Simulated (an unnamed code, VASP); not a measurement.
# One calculation of Se, two programs

```
Se
1.0
     2.04751    1.18213    3.79686
    -2.04751    1.18213    3.79686
     0.00000   -2.36426    3.79686
Se
2
Direct
  0.22754 0.22754 0.22754
  0.77246 0.77246 0.77246
```

Alike in both runs: task relaxation of cell and atoms; functional PBEsol; k mesh 6 × 6 × 6; occupations gaussian, width 0.1 eV; no spin polarisation.

```csv
,VASP,unnamed code
version,VASP 6.6.1,unnamed code
potentials or method,"VASP PAW PBE potentials, release 64 (Se), cutoff 600 eV","scalar-relativistic, plane waves, PAW"
valence electrons in the cell,12,32
```

The unnamed code gave:

- gap on the k mesh at the Fermi level, each at its own relaxed structure (eV): none
- relaxed volume (Å³/atom): 21.63
- relaxed cell length with the largest relative difference (Å): 3.986

**Question.** What did VASP give for the same quantities?

**Answer.** gap on the k mesh at the Fermi level, each at its own relaxed structure (eV): none; relaxed volume (Å³/atom): 21.61; relaxed cell length with the largest relative difference (Å): 3.867.

VASP's potentials were made for PBE, not for PBEsol. A gap of «none» marks a metal or a gap that the smearing closes. VASP's potentials hold 12 valence electrons a cell and the unnamed code's 32, so a difference there can come from the potentials and not from the codes.

Noted on VASP's run: the volume moved by over 15 %.
